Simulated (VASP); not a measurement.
# K (C2/c) in VASP: further runs

The runs below take K through single point, with r2SCAN.

Program: VASP 6.6.1. These are calculated values, not measurements. Logs are shortened: lines on timing, memory, paths and dates and some standing lists are left out, and cuts for length are marked.

## 1. The cell of the first run

The structure is monoclinic, space group C2/c (No. 15). The conventional cell has a = 4.464 Å, b = 11.557 Å, c = 6.212 Å, α = 90.00°, β = 110.67°, γ = 90.00°. Within 5.6 Å of K (site symmetry 2) lie 10 K at 4.24 to 5.31 Å.

## 2. Single point, r2SCAN (74.97 Å³/atom)

Contents of POSCAR:

```
K
1.0
   -4.0912960030      4.0805042389      2.2320942025
    4.0805042389     -4.0912960030      2.2320942025
    4.1154768810      4.1154768810     -2.2518593382
K
2
Direct
    0.9998145695      0.0001854305      0.0000000000
    0.7501854305      0.2498145695      0.5000000000
```

Contents of INCAR.step1:

```
SYSTEM = K
ALGO = Normal
EDIFF = 1E-4
ENCUT = 520
GGA = PE
ISMEAR = -1
LASPH = .TRUE.
LCHARG = .FALSE.
LREAL = .FALSE.
LWAVE = .TRUE.
NBANDS = 16
NELM = 100
PREC = Accurate
SIGMA = 0.1
```

Contents of INCAR.step2:

```
SYSTEM = K
ALGO = Normal
EDIFF = 1E-6
ENCUT = 520
ISIF = 2
ISMEAR = -1
ISTART = 1
LASPH = .TRUE.
LCHARG = .TRUE.
LELF = .TRUE.
LMIXTAU = .TRUE.
LREAL = .FALSE.
LVHAR = .TRUE.
LWAVE = .FALSE.
METAGGA = R2SCAN
NBANDS = 16
NELM = 100
PREC = Accurate
SIGMA = 0.1
```

Contents of KPOINTS:

```
k-points
0
G
  9 9 6
  0 0 0
```

Potentials or basis: VASP PAW PBE potentials, release 64 (K_sv).

Launch:

```
cat potpaw_PBE.64/K_sv/POTCAR > POTCAR
cp INCAR.step1 INCAR
mpirun -np 1 vasp_std > vasp.out
cp INCAR.step2 INCAR
mpirun -np 1 vasp_std > vasp.out
```

OUTCAR:

```text
SYSTEM = K
   EDIFF = 1E-6
   ENCUT = 520
   ISIF = 2
   ISMEAR = -1
   ISTART = 1
   LASPH = .TRUE.
   LREAL = .FALSE.
   METAGGA = R2SCAN
   NELM = 100
   PREC = Accurate

 ion  position               nearest neighbor table
   1  1.000  0.000  0.000-
   2  0.750  0.250  0.500-

  Warning from LATTYP: Got some problem with cell dimensions!
  Tried to take original basis but could not verify dimensions!
  LATTYP: Found a base centered monoclinic cell.
 ALAT       =     4.4642144930
 B/A-ratio  =     2.5887355433
 C/A-ratio  =     1.3915523117
 COS(beta)  =    -0.3529305390

  Lattice vectors:

 A1 = (   4.0912960030,  -4.0805042389,  -2.2320942025)
 A2 = (  -4.0805042389,   4.0912960030,  -2.2320942025)
 A3 = (   4.1046851169,   4.1046851169,   2.2123290668)

Analysis of symmetry for initial positions (statically):
=====================================================================
 Subroutine PRICEL returns:
 Original cell was already a primitive cell.

 Routine SETGRP: Setting up the symmetry group for a
 base centered monoclinic supercell.

 Subroutine GETGRP returns: Found  4 space group operations
 (whereof  2 operations were pure point group operations)
 out of a pool of  4 trial point group operations.

The static configuration has the point symmetry C_2 .
 The point group associated with its full space group is C_2h.

Analysis of symmetry for dynamics (positions and initial velocities):
=====================================================================
 Subroutine PRICEL returns:
 Original cell was already a primitive cell.

 Routine SETGRP: Setting up the symmetry group for a
 base centered monoclinic supercell.

 Subroutine GETGRP returns: Found  4 space group operations
 (whereof  2 operations were pure point group operations)
 out of a pool of  4 trial point group operations.

The dynamic configuration has the point symmetry C_2 .
 The point group associated with its full space group is C_2h.

 Subroutine INISYM returns: Found  4 space group operations
 (whereof  2 operations are pure point group operations),
 and found     1 'primitive' translations

----------------------------------------------------------------------------------------

                                     Primitive cell

  volume of cell :     149.9359

  direct lattice vectors                    reciprocal lattice vectors
    -4.091296003  4.080504239  2.232094202     0.000179350  0.122551407  0.224301573
     4.080504239 -4.091296003  2.232094202     0.122551407  0.000179350  0.224301573
     4.115476881  4.115476881 -2.251859338     0.121653518  0.121653518  0.000588172

  length of vectors
     6.194470305  6.194470305  6.240606573     0.255597486  0.255597486  0.172045060

  position of ions in fractional coordinates (direct lattice)
     0.999814570  0.000185430  1.000000000
     0.750185430  0.249814570  0.500000000

  ion indices of the primitive-cell ions
   primitive index   ion index
                 1           1
                 2           2

----------------------------------------------------------------------------------------

 KPOINTS: k-points

Automatic generation of k-mesh.
 Grid dimensions read from file:
 generate k-points for:    9    9    6

 Generating k-lattice:

  Cartesian coordinates                     Fractional coordinates (reciprocal lattice)
     0.000019928  0.013616823  0.024922397     0.111111111  0.000000000  0.000000000
     0.013616823  0.000019928  0.024922397     0.000000000  0.111111111  0.000000000
     0.020275586  0.020275586  0.000098029     0.000000000  0.000000000  0.166666667

  Length of vectors
     0.028399721  0.028399721  0.028674177

  Shift w.r.t. Gamma in fractional coordinates (k-lattice)
     0.000000000  0.000000000  0.000000000

 Subroutine IBZKPT returns following result:
 ===========================================

 Found    140 irreducible k-points:

 Following reciprocal coordinates:
            Coordinates               Weight
  0.000000  0.000000  0.000000      1.000000
  0.111111  0.000000  0.000000      4.000000
  0.222222  0.000000 -0.000000      4.000000
  0.333333  0.000000 -0.000000      4.000000
  0.444444  0.000000 -0.000000      4.000000
  0.111111  0.111111  0.000000      2.000000
[... 16 lines left out ...]
 -0.333333  0.333333  0.000000      2.000000
  0.444444  0.444444  0.000000      2.000000
 [... further k-points ...]
   k-points           NKPTS =    140   k-points in BZ     NKDIM =    140   number of bands    NBANDS=     16
   number of dos      NEDOS =    301   number of ions     NIONS =      2
   total plane-waves  NPLWV = 110592
   dimension x,y,z NGX =    48 NGY =   48 NGZ =   48
   dimension x,y,z NGXF=    96 NGYF=   96 NGZF=   96
   ions per type =               2
   NGX,Y,Z   is equivalent  to a cutoff of  12.88, 12.88, 12.79 a.u.
   NGXF,Y,Z  is equivalent  to a cutoff of  25.76, 25.76, 25.57 a.u.
 SYSTEM =  K
   PREC   = accura    normal or accurate (medium, high low for compatibility)
   ISTART =      1    job   : 0-new  1-cont  2-samecut
   ICHARG =      0    charge: 1-file 2-atom 10-const
   ISPIN  =      1    spin polarized calculation?
   LNONCOLLINEAR =      F non collinear calculations
   LSORBIT =      F    spin-orbit coupling
   LASPH  =      T    aspherical Exc in radial PAW
   ENCUT  =  520.0 eV  38.22 Ry    6.18 a.u.  11.52 11.52 11.60*2*pi/ulx,y,z
   NELM   =    100;   NELMIN=  2; NELMDL=  0     # of ELM steps
   EDIFF  = 0.1E-05   stopping-criterion for ELM
   LREAL  =      F    real-space projection
   EDIFFG = 0.1E-04   stopping-criterion for IOM
   NSW    =      0    number of steps for IOM
   IBRION =     -1    ionic relax: 0-MD 1-quasi-New 2-CG
   NFREE  =      0    steps in history (QN), initial steepest desc. (CG)
   ISIF   =      2    stress and relaxation
   ISYM   =      2    0-nonsym 1-usesym 2-fastsym
   POTIM  = 0.5000    time-step for ionic-motion
   TEBEG  =    0.0;   TEEND  =   0.0 temperature during run
   PSTRESS=    0.0 pullay stress
   NELECT =      18.0000    total number of electrons
   NUPDOWN=      -1.0000    fix difference up-down
   EMIN   =  10.00;   EMAX   =-10.00  energy-range for DOS
   EFERMI =   0.00;   METHOD = LEGACY
   ISMEAR =    -1;   SIGMA  =   0.10  broadening in eV -4-tet -1-fermi 0-gaus
   EFERMI_NEDOS =   21; number of points for ismear=-14 and -15
   IALGO  =     38    algorithm
   IMIX   =      4    mixing-type and parameters
     AMIX     =   0.40;   BMIX     =  1.00
     AMIX_MAG =   1.60;   BMIX_MAG =  1.00
  volume/ion in A,a.u.               =      74.97       505.91
  Fermi-wavevector in a.u.,A,eV,Ry     =   0.807602  1.526146  8.873995  0.652220
  Thomas-Fermi vector in A             =   1.916251
   LORBIT       =      0    0 simple, 1 ext, 2 COOP (PROOUT), +10 PAW based schemes
   METAGGA = R2SCAN    functional components
   LHFCALC =     F    Hartree Fock is set to
   AEXX    =    0.0000 exact exchange contribution
   IVDW    =     0    specifies the selected vdW correction
   LEPSILON=     F    determine dielectric tensor
   LRPA    =     F    only Hartree local field effects (RPA)
 non-spin polarized calculation
  energy-cutoff  :      520.00
  volume of cell :      149.94
 maximum number of plane-waves:      4071
 NGX is ok and might be reduce to    48
   NGX = 23   NGY = 23   NGZ = 23

 number of electron      18.0000002 magnetization

 Free energy of the ion-electron system (eV)
  ---------------------------------------------------
  ext. energy  EPLUGINS =         0.00000000
  ---------------------------------------------------
  free energy    TOTEN  =       -11.91462877 eV

  energy without entropy =      -11.86368112  energy(sigma->0) =      -11.88915495

 E-fermi :  -0.0914     XC(G=0):  -5.8476

 val. band max:       -0.1009783082   @ k =  -0.1111   0.1111   0.3333
 cond. band min:      -0.0911717873   @ k =   0.1111   0.1111   0.5000
 fundamental gap:      0.0098065209
 Fermi energy:        -0.0913613857

 k-point     1 :       0.0000    0.0000    0.0000
  band No.  band energies     occupation
      1     -33.8896      2.00000
      2     -33.8795      2.00000
      3     -16.6319      2.00000
      4     -16.6306      2.00000
      5     -16.5546      2.00000
      6     -16.5536      2.00000
[... 8 lines left out ...]
     15       3.9659      0.00000
     16       5.3246      0.00000

 k-point     2 :       0.1111    0.0000    0.0000
  band No.  band energies     occupation
      1     -33.8891      2.00000
      2     -33.8795      2.00000
      3     -16.6308      2.00000
      4     -16.6277      2.00000
      5     -16.5629      2.00000
      6     -16.5608      2.00000
[... 8 lines left out ...]
     15       3.9159      0.00000
     16       4.5230      0.00000

 k-point     3 :       0.2222    0.0000   -0.0000
  band No.  band energies     occupation
      1     -33.8876      2.00000
      2     -33.8794      2.00000
      3     -16.6291      2.00000
      4     -16.6197      2.00000
      5     -16.5816      2.00000
      6     -16.5771      2.00000
[... 8 lines left out ...]
     15       3.7693      0.00000
     16       3.8346      0.00000

 k-point     4 :       0.3333    0.0000   -0.0000
  band No.  band energies     occupation
      1     -33.8858      2.00000
      2     -33.8795      2.00000
      3     -16.6272      2.00000
      4     -16.6156      2.00000
      5     -16.6019      2.00000
      6     -16.5894      2.00000
[... 8 lines left out ...]
     15       3.7456      0.00000
     16       3.8259      0.00000
[... 324 lines left out ...]
 k-point    22 :      -0.4444    0.3333   -0.0000
  band No.  band energies     occupation
      1     -33.8859      2.00000
      2     -33.8826      2.00000
      3     -16.6156      2.00000
      4     -16.6006      2.00000
      5     -16.5918      2.00000
      6     -16.5759      2.00000
[... 8 lines left out ...]
     15       3.9823      0.00000
     16       4.6254      0.00000

 k-point    23 :      -0.3333    0.3333    0.0000
  band No.  band energies     occupation
      1     -33.8871      2.00000
      2     -33.8820      2.00000
      3     -16.6147      2.00000
      4     -16.6134      2.00000
      5     -16.5792      2.00000
      6     -16.5747      2.00000
[... 8 lines left out ...]
     15       4.0200      0.00000
     16       5.0122      0.00000

 k-point    24 :       0.4444    0.4444    0.0000
  band No.  band energies     occupation
      1     -33.8844      2.00000
      2     -33.8841      2.00000
      3     -16.6058      2.00000
      4     -16.6029      2.00000
      5     -16.5903      2.00000
      6     -16.5858      2.00000
[... 8 lines left out ...]
     15       4.1425      0.00000
     16       4.2999      0.00000

 [... further k-points ...]
[... 5 lines left out ...]
  --------------------------------------------------------------------------------------
  -------------------------------------------------------------------------------------
  Total        0.1035888      0.1035888      0.1189076      0.0099911     -0.0122833     -0.0122833
  in kB        1.1069235      1.1069235      1.2706169      0.1067627     -0.1312559     -0.1312560
  external PRESSURE =       1.1614880 kB  Pullay stress =       0.0000000 kB

 VOLUME and BASIS-vectors are now :
 -----------------------------------------------------------------------------
  energy-cutoff  :      520.00
  volume of cell :      149.94
      direct lattice vectors                 reciprocal lattice vectors
    -4.091296003  4.080504239  2.232094202     0.000179350  0.122551407  0.224301573
     4.080504239 -4.091296003  2.232094202     0.122551407  0.000179350  0.224301573
     4.115476881  4.115476881 -2.251859338     0.121653518  0.121653518  0.000588172

 POSITION                                       TOTAL-FORCE (eV/Angst)
 -----------------------------------------------------------------------------------
     -4.08978      4.07899      2.23209         0.000355     -0.000355      0.000000
      0.00788      4.09681      1.10616        -0.000355      0.000355     -0.000000
 -----------------------------------------------------------------------------------
    total drift:                               -0.000000     -0.000000      0.000000

  FREE ENERGIE OF THE ION-ELECTRON SYSTEM (eV)
  ---------------------------------------------------
  free  energy   TOTEN  =       -11.9146287739 eV

  energy  without entropy=      -11.8636811194  energy(sigma->0) =      -11.88915495
```

Run time: 38 min. Hardware: 1 thread of Intel Xeon 8259CL, shared host; peak memory 0.54 GiB.

What came out:

| Quantity | Value |
| --- | --- |
| Free energy | -11.9146 eV |
| Pressure | 0.1 GPa |
| Band gap on the k mesh | zero (bands 9 and 10 overlap by 1.74 eV) |

Caveat: the PAW data sets were made with another functional, which shifts forces and pressure a little.

## 3. Single point, r2SCAN (78.09 Å³/atom)

This run uses another cell than the first one, of 78.09 Å³/atom.

Contents of POSCAR:

```
K
1.0
   -4.1473481190      4.1364085041      2.2626746354
    4.1364085041     -4.1473481190      2.2626746354
    4.1718602831      4.1718602831     -2.2827105601
K
2
Direct
    0.9998145695      0.0001854305      0.0000000000
    0.7501854305      0.2498145695      0.5000000000
```

Contents of INCAR.step1:

```
PREC = Accurate ; ENCUT = 520
ISMEAR = -1 ; SIGMA = 0.1
LREAL = False ; LASPH = True
NELM = 60 ; NBANDS = 16
GGA = PE ; ALGO = Normal
EDIFF = 1E-4 ; LWAVE = True
LCHARG = False
```

Contents of INCAR.step2:

```
PREC = Accurate ; ENCUT = 520
EDIFF = 1E-6 ; ISMEAR = -1
SIGMA = 0.1 ; LREAL = False
LASPH = True ; NELM = 60
ALGO = Normal ; ISIF = 2
LWAVE = False ; LCHARG = False
METAGGA = R2SCAN ; LMIXTAU = True
NBANDS = 16 ; ISTART = 1
```

Contents of KPOINTS:

```
regular mesh
0
Gamma
  9 9 6
```

Potentials or basis: VASP PAW PBE potentials, release 64 (K_sv).

Launch:

```
cat potpaw_PBE.64/K_sv/POTCAR > POTCAR
cp INCAR.step1 INCAR
mpirun -np 1 vasp_std > vasp.out
cp INCAR.step2 INCAR
mpirun -np 1 vasp_std > vasp.out
```

Run time: 39 min. Hardware: 1 thread of Intel Xeon 8259CL, shared host; peak memory 0.54 GiB.

It converged, with:

```yaml
Free_energy: -11.9175 eV
Pressure: 0.0 GPa
Band_gap_on_the_k_mesh: zero (bands 9 and 10 overlap by 1.73 eV)
```

Levels at points of the mesh, in eV from the Fermi level:
```csv
k point,band 6,band 7,band 8,band 9,band 10,band 11,band 12,band 13
"(0.00, 0.00, 0.00)",-16.49,-16.49,-16.49,-2.21,1.32,2.51,2.61,2.67
"(0.00, 0.00, 0.50)",-16.52,-16.48,-16.48,-0.95,-0.95,2.93,2.93,3.00
```

Caveat: the PAW data sets were made with another functional, which shifts forces and pressure a little.
